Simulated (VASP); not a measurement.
# NbTe (P-6m2) in VASP: notebook, part 2 of 2

VASP 6.6.1.

## Step 4: Single point, PBE0

This run uses another cell than the first one, of 20.62 Å³/atom.

POSCAR

```
NbTe
1.0
    3.6273822700      0.0000000000      0.0000000000
   -1.8136911350      3.1414051951      0.0000000000
    0.0000000000      0.0000000000      3.6187977783
Te Nb
1 1
Direct
    0.6666666667      0.3333333333      0.0000000000
    0.0000000000      0.0000000000      0.5000000000
```

INCAR.step1

```
SYSTEM = NbTe
  ALGO = Normal
  EDIFF = 1E-5
  ENCUT = 520
  GGA = PE
  ISIF = 2
  ISMEAR = -1
  LASPH = .True.
  LCHARG = .False.
  LREAL = .False.
  LWAVE = .True.
  NBANDS = 16
  NELM = 60
  PREC = Accurate
  SIGMA = 0.05
```

INCAR.step2

```
SYSTEM = NbTe
  AEXX = 0.25
  ALGO = Normal
  EDIFF = 1E-7
  ENCUT = 520
  GGA = PE
  ISIF = 2
  ISMEAR = -1
  ISTART = 1
  LASPH = .True.
  LCHARG = .False.
  LHFCALC = .True.
  LREAL = .False.
  LWAVE = .False.
  NBANDS = 16
  NELM = 60
  PREC = Accurate
  PRECFOCK = Normal
  SIGMA = 0.05
```

KPOINTS

```
k-points
0
Gamma
  4 4 4
  0 0 0
```

Potentials or basis: VASP PAW PBE potentials, release 64 (Te, Nb_sv).

Run with:

```sh
$ cat potpaw_PBE.64/Te/POTCAR potpaw_PBE.64/Nb_sv/POTCAR > POTCAR
$ cp INCAR.step1 INCAR
$ mpirun -np 1 vasp_std > vasp.out
$ cp INCAR.step2 INCAR
$ mpirun -np 1 vasp_std > vasp.out
```

OUTCAR:

```text
SYSTEM = NbTe
   AEXX = 0.25
   EDIFF = 1E-7
   ENCUT = 520
   GGA = PE
   ISIF = 2
   ISMEAR = -1
   ISTART = 1
   LASPH = .True.
   LHFCALC = .True.
   LREAL = .False.
   NELM = 60
   PREC = Accurate
   PRECFOCK = Normal

 ion  position               nearest neighbor table
   1  0.667  0.333  0.000-   2 2.77   2 2.77   2 2.77   2 2.77   2 2.77   2 2.77
   2  0.000  0.000  0.500-   1 2.77   1 2.77   1 2.77   1 2.77   1 2.77   1 2.77

  LATTYP: Found a hexagonal cell.
 ALAT       =     3.6273822700
 C/A-ratio  =     0.9976334196

  Lattice vectors:

 A1 = (   3.6273822700,   0.0000000000,   0.0000000000)
 A2 = (  -1.8136911350,   3.1414051951,   0.0000000000)
 A3 = (   0.0000000000,   0.0000000000,   3.6187977783)

Analysis of symmetry for initial positions (statically):
=====================================================================
 Subroutine PRICEL returns:
 Original cell was already a primitive cell.

 Routine SETGRP: Setting up the symmetry group for a
 hexagonal supercell.

 Subroutine GETGRP returns: Found 12 space group operations
 (whereof 12 operations were pure point group operations)
 out of a pool of 24 trial point group operations.

The static configuration has the point symmetry D_3h.

Analysis of symmetry for dynamics (positions and initial velocities):
=====================================================================
 Subroutine PRICEL returns:
 Original cell was already a primitive cell.

 Routine SETGRP: Setting up the symmetry group for a
 hexagonal supercell.

 Subroutine GETGRP returns: Found 12 space group operations
 (whereof 12 operations were pure point group operations)
 out of a pool of 24 trial point group operations.

The dynamic configuration has the point symmetry D_3h.

 Subroutine INISYM returns: Found 12 space group operations
 (whereof 12 operations are pure point group operations),
 and found     1 'primitive' translations

[... 108 lines left out ...]
   PRECFOCK=normal    Normal, Fast or Accurate (Low or Medium for compatibility)
   ENCUT4O =  -1.0   cutoff for four orbital integrals eV
   NKREDX  =     1    reduce k-point grid by
   NKREDY  =     1    reduce k-point grid by
   NKREDZ  =     1    reduce k-point grid by
   AEXX    =    0.2500 exact exchange contribution
   HFSCREEN=    0.0000 screening length (either q_TF or 0.3 A-1)
   HFSCREENC=   0.0000 screening length for correlation (either q_TF or 0.3 A-1)
   ENCUTFOCK=  -1.0 apply spherical cutoff to Coloumb kernel
   IVDW    =     0    specifies the selected vdW correction
   LEPSILON=     F    determine dielectric tensor
   LRPA    =     F    only Hartree local field effects (RPA)
 non-spin polarized calculation
  energy-cutoff  :      520.00
  volume of cell :       41.24
 maximum number of plane-waves:      1132
 NGX is ok and might be reduce to    28

 number of electron      19.0000001 magnetization

 Free energy of the ion-electron system (eV)
  ---------------------------------------------------
  ext. energy  EPLUGINS =         0.00000000
  ---------------------------------------------------
  free energy    TOTEN  =       -17.99463111 eV

  energy without entropy =      -17.99460503  energy(sigma->0) =      -17.99461807

 E-fermi :  11.8703     XC(G=0):  -9.1254

 val. band max:       11.4316826574   @ k =   0.5000   0.0000   0.0000
 cond. band min:      12.3149445571   @ k =   0.2500   0.0000   0.0000
 fundamental gap:      0.8832618997
 Fermi energy:        11.8702655580

 k-point     1 :       0.0000    0.0000    0.0000
  band No.  band energies     occupation
      1     -48.0276      2.00000
      2     -22.8978      2.00000
      3     -22.5942      2.00000
      4     -22.5942      2.00000
      5      -4.7792      2.00000
      6       7.5773      2.00000
[... 205 lines left out ...]
      3     -22.7513      2.00000
      4     -22.6680      2.00000
      5      -2.2701      2.00000
      6       4.3999      2.00000
[... 8 lines left out ...]
     15      18.1088      0.00000
     16      19.8397      0.00000

------------------------ aborting loop because EDIFF is reached ----------------------------------------

  FORCE on cell =-STRESS in cart. coord.  units (eV):
  Direction    XX          YY          ZZ          XY          YZ          ZX
  --------------------------------------------------------------------------------------
  -------------------------------------------------------------------------------------
  Total        0.7788346      0.7788346      0.1808138     -0.0000000      0.0000000     -0.0000000
  in kB       30.2603677     30.2603677      7.0252319     -0.0000000      0.0000000     -0.0000000
  external PRESSURE =      22.5153224 kB  Pullay stress =       0.0000000 kB

 VOLUME and BASIS-vectors are now :
 -----------------------------------------------------------------------------
  energy-cutoff  :      520.00
  volume of cell :       41.24
      direct lattice vectors                 reciprocal lattice vectors
     3.627382270  0.000000000  0.000000000     0.275680898  0.159164440  0.000000000
    -1.813691135  3.141405195  0.000000000     0.000000000  0.318328881  0.000000000
     0.000000000  0.000000000  3.618797778     0.000000000  0.000000000  0.276334866

 POSITION                                       TOTAL-FORCE (eV/Angst)
 -----------------------------------------------------------------------------------
      1.81369      1.04714      0.00000         0.000000      0.000000      0.000000
      0.00000      0.00000      1.80940         0.000000     -0.000000      0.000000
 -----------------------------------------------------------------------------------
    total drift:                               -0.000000      0.000000      0.000000

  FREE ENERGIE OF THE ION-ELECTRON SYSTEM (eV)
  ---------------------------------------------------
  free  energy   TOTEN  =       -17.9946311088 eV

  energy  without entropy=      -17.9946050333  energy(sigma->0) =      -17.99461807
```

OUTCAR.step1:

```text
SYSTEM = NbTe
   EDIFF = 1E-5
   ENCUT = 520
   GGA = PE
   ISIF = 2
   ISMEAR = -1
   LASPH = .True.
[... 435 lines left out ...]
      1.81369      1.04714      0.00000         0.000000     -0.000000      0.000000
      0.00000      0.00000      1.80940        -0.000000      0.000000      0.000000
 -----------------------------------------------------------------------------------
    total drift:                               -0.000000      0.000000      0.000000

  FREE ENERGIE OF THE ION-ELECTRON SYSTEM (eV)
  ---------------------------------------------------
  free  energy   TOTEN  =       -13.5768537841 eV

  energy  without entropy=      -13.5632055157  energy(sigma->0) =      -13.57002965
```

Run time: 19 min. Hardware: 1 thread of AMD EPYC 7R13 (Zen 3), shared host; peak memory 0.16 GiB.

Results:

```
Free energy            : -17.9946 eV
Pressure               : 2.3 GPa
Band gap on the k mesh : zero (an odd number of electrons rules out a gap without spin polarisation)
```

Stress tensor (GPa, compression positive):
```
3.03 0.00 0.00
0.00 3.03 0.00
0.00 0.00 0.70
```

Levels at points of the mesh, in eV from the Fermi level:
```csv
k point,band 7,band 8,band 9,band 10,band 11,band 12
"(0.00, 0.00, 0.00)",-4.29,-4.06,-3.10,0.73,0.73,3.46
"(0.50, 0.00, 0.00)",-5.01,-3.67,-3.46,-0.44,2.15,2.60
"(0.00, 0.00, 0.50)",-3.56,-3.56,-1.68,-1.68,1.53,2.47
"(0.50, 0.00, 0.50)",-7.41,-5.55,-2.21,2.03,2.36,2.80
```

Caveat: the k points lie up to 0.50 Å⁻¹ apart, too coarse for converged energies and pressures of a metal; the PAW data sets were made with another functional, which shifts forces and pressure a little; spin-orbit coupling is left out, which moves the levels of the heavy elements; an odd number of electrons without spin polarisation forces a metal; a magnetic or distorted state may lie lower.

## Step 5: Single point, PBE0

This run uses another cell than the first one, of 21.06 Å³/atom.

POSCAR

```
NbTe
1.0
    3.6529280573      0.0000000000      0.0000000000
   -1.8264640286      3.1635284958      0.0000000000
    0.0000000000      0.0000000000      3.6442831093
Te Nb
1 1
Direct
    0.6666666667      0.3333333333      0.0000000000
    0.0000000000      0.0000000000      0.5000000000
```

INCAR.step1

```
PREC = Accurate ; ENCUT = 520
EDIFF = 1E-5 ; ISMEAR = -1
SIGMA = 0.05 ; LREAL = False
LASPH = True ; NELM = 60
ALGO = Normal ; ISIF = 2
LWAVE = True ; LCHARG = False
NBANDS = 16 ; GGA = PE
```

INCAR.step2

```
PREC = Accurate ; ENCUT = 520
EDIFF = 1E-6 ; ISMEAR = -1
SIGMA = 0.05 ; LREAL = False
LASPH = True ; NELM = 60
ALGO = Normal ; ISIF = 2
LWAVE = False ; LCHARG = False
GGA = PE ; LHFCALC = True
AEXX = 0.25 ; PRECFOCK = Normal
NBANDS = 16 ; ISTART = 1
```

KPOINTS

```
Automatic mesh
0
Gamma
  4 4 4
```

Run with:

```sh
$ cat potpaw_PBE.64/Te/POTCAR potpaw_PBE.64/Nb_sv/POTCAR > POTCAR
$ cp INCAR.step1 INCAR
$ mpirun -np 1 vasp_std > vasp.out
$ cp INCAR.step2 INCAR
$ mpirun -np 1 vasp_std > vasp.out
```

Run time: 14 min. Hardware: 1 thread of AMD EPYC 7R13 (Zen 3), shared host; peak memory 0.16 GiB.

The run converged. Its results:

* Free energy: -17.9986 eV
* Pressure: -0.8 GPa
* Band gap on the k mesh: zero (an odd number of electrons rules out a gap without spin polarisation)

Stress tensor (GPa, compression positive):
```
 0.19  0.00  0.00
 0.00  0.19  0.00
 0.00  0.00 -2.83
```

Levels at points of the mesh, in eV from the Fermi level:
```csv
k point,band 7,band 8,band 9,band 10,band 11,band 12
"(0.00, 0.00, 0.00)",-4.24,-3.96,-3.12,0.72,0.72,3.36
"(0.50, 0.00, 0.00)",-4.94,-3.57,-3.46,-0.43,2.10,2.53
"(0.00, 0.00, 0.50)",-3.52,-3.52,-1.64,-1.64,1.49,2.42
"(0.50, 0.00, 0.50)",-7.32,-5.46,-2.17,1.97,2.30,2.71
```

Caveat: the k points lie up to 0.50 Å⁻¹ apart, too coarse for converged energies and pressures of a metal; the PAW data sets were made with another functional, which shifts forces and pressure a little; spin-orbit coupling is left out, which moves the levels of the heavy elements; an odd number of electrons without spin polarisation forces a metal; a magnetic or distorted state may lie lower.

## Step 6: Single point, PBE0

This run uses another cell than the first one, of 21.50 Å³/atom.

POSCAR

```
NbTe
1.0
    3.6781214607      0.0000000000      0.0000000000
   -1.8390607303      3.1853466232      0.0000000000
    0.0000000000      0.0000000000      3.6694168905
Te Nb
1 1
Direct
    0.6666666667      0.3333333333      0.0000000000
    0.0000000000      0.0000000000      0.5000000000
```

INCAR.step1

```
SYSTEM = NbTe
PREC = Accurate
ENCUT = 520
EDIFF = 1E-5
ISMEAR = -1
SIGMA = 0.05
LREAL = .FALSE.
LASPH = .TRUE.
NELM = 80
ALGO = Normal
ISIF = 2
LWAVE = .TRUE.
LCHARG = .FALSE.
GGA = PE
NBANDS = 16
```

INCAR.step2

```
SYSTEM = NbTe
PREC = Accurate
ENCUT = 520
EDIFF = 1E-6
ISMEAR = -1
SIGMA = 0.05
LREAL = .FALSE.
LASPH = .TRUE.
NELM = 80
ALGO = Normal
ISIF = 2
LWAVE = .FALSE.
LCHARG = .FALSE.
GGA = PE
LHFCALC = .TRUE.
AEXX = 0.25
PRECFOCK = Normal
ISTART = 1
NBANDS = 16
```

KPOINTS

```
Automatic mesh
0
G
  4 4 4
  0 0 0
```

Potentials or basis: VASP PAW PBE potentials, release 64 (Te, Nb_sv).

Run with:

```sh
$ cat potpaw_PBE.64/Te/POTCAR potpaw_PBE.64/Nb_sv/POTCAR > POTCAR
$ cp INCAR.step1 INCAR
$ mpirun -np 1 vasp_std > vasp.out
$ cp INCAR.step2 INCAR
$ mpirun -np 1 vasp_std > vasp.out
```

Run time: 14 min. Hardware: 1 thread of AMD EPYC 7R13 (Zen 3), shared host; peak memory 0.16 GiB.

It converged, with:

| Quantity | Value |
| --- | --- |
| Free energy | -17.9867 eV |
| Pressure | -3.6 GPa |
| Band gap on the k mesh | zero (an odd number of electrons rules out a gap without spin polarisation) |

Stress tensor (GPa, compression positive):
```
-2.34  0.00  0.00
 0.00 -2.34  0.00
 0.00  0.00 -5.98
```

Levels at points of the mesh, in eV from the Fermi level:
```
           k point  band 5  band 6  band 7  band 8  band 9  band 10  band 11  band 12  band 13  band 14
(0.00, 0.00, 0.00)  -16.37   -4.18   -4.18   -3.86   -3.13     0.71     0.71     3.26     3.26     3.70
(0.50, 0.00, 0.00)  -14.42   -8.75   -4.88   -3.48   -3.45    -0.43     2.06     2.45     3.92     4.68
(0.00, 0.00, 0.50)  -14.78   -9.10   -3.49   -3.49   -1.61    -1.61     1.44     2.38     2.38     6.11
(0.50, 0.00, 0.50)  -14.02   -7.29   -7.23   -5.38   -2.14     1.92     2.24     2.63     3.83     5.48
```

Caveat: the k points lie up to 0.49 Å⁻¹ apart, too coarse for converged energies and pressures of a metal; the PAW data sets were made with another functional, which shifts forces and pressure a little; spin-orbit coupling is left out, which moves the levels of the heavy elements; an odd number of electrons without spin polarisation forces a metal; a magnetic or distorted state may lie lower.

## Step 7: Overview

```csv
task,level,cell,k mesh,cutoff (eV),grid for exact exchange (PRECFOCK),share of exact exchange,gap on the mesh (eV),pressure (GPa),relaxed volume (Å³/atom)
relaxation of cell and atoms,BLYP+D3(BJ),"relaxed from a = 3.703, b = 3.703, c = 3.694 Å, angles 90.0, 90.0, 120.0°, 2 atoms",8 × 8 × 7,600,-,-,none,0.0,21.04
relaxation of cell and atoms,BLYP+D4,"relaxed from a = 3.703, b = 3.703, c = 3.694 Å, angles 90.0, 90.0, 120.0°, 2 atoms",8 × 8 × 7,600,-,-,none,0.0,21.98
single point,PBE0,"a = 3.627, b = 3.627, c = 3.619 Å, angles 90.0, 90.0, 120.0°, 2 atoms",4 × 4 × 4,520,Normal,0.25,none,2.3,-
single point,PBE0,"a = 3.653, b = 3.653, c = 3.644 Å, angles 90.0, 90.0, 120.0°, 2 atoms",4 × 4 × 4,520,Normal,0.25,none,-0.8,-
single point,PBE0,"a = 3.678, b = 3.678, c = 3.669 Å, angles 90.0, 90.0, 120.0°, 2 atoms",4 × 4 × 4,520,Normal,0.25,none,-3.6,-
```

Alike in all rows: potentials or basis VASP PAW PBE potentials, release 64 (Te, Nb_sv); no spin polarisation; smearing fermi-dirac 0.05 eV.

Caveats: some runs use coarse meshes; the PAW data sets were made with another functional, which shifts forces and pressure a little; spin-orbit coupling is left out, which moves the levels of the heavy elements; an odd number of electrons without spin polarisation forces a metal; a magnetic or distorted state may lie lower; the dispersion term is far too large for a dense solid, which distorts pressure and volume (at least some runs).

Total energies depend on the potentials used, so only differences within one code and one set of settings carry meaning.

The gap in the log of VASP goes by the Fermi energy; the results here count the filled bands.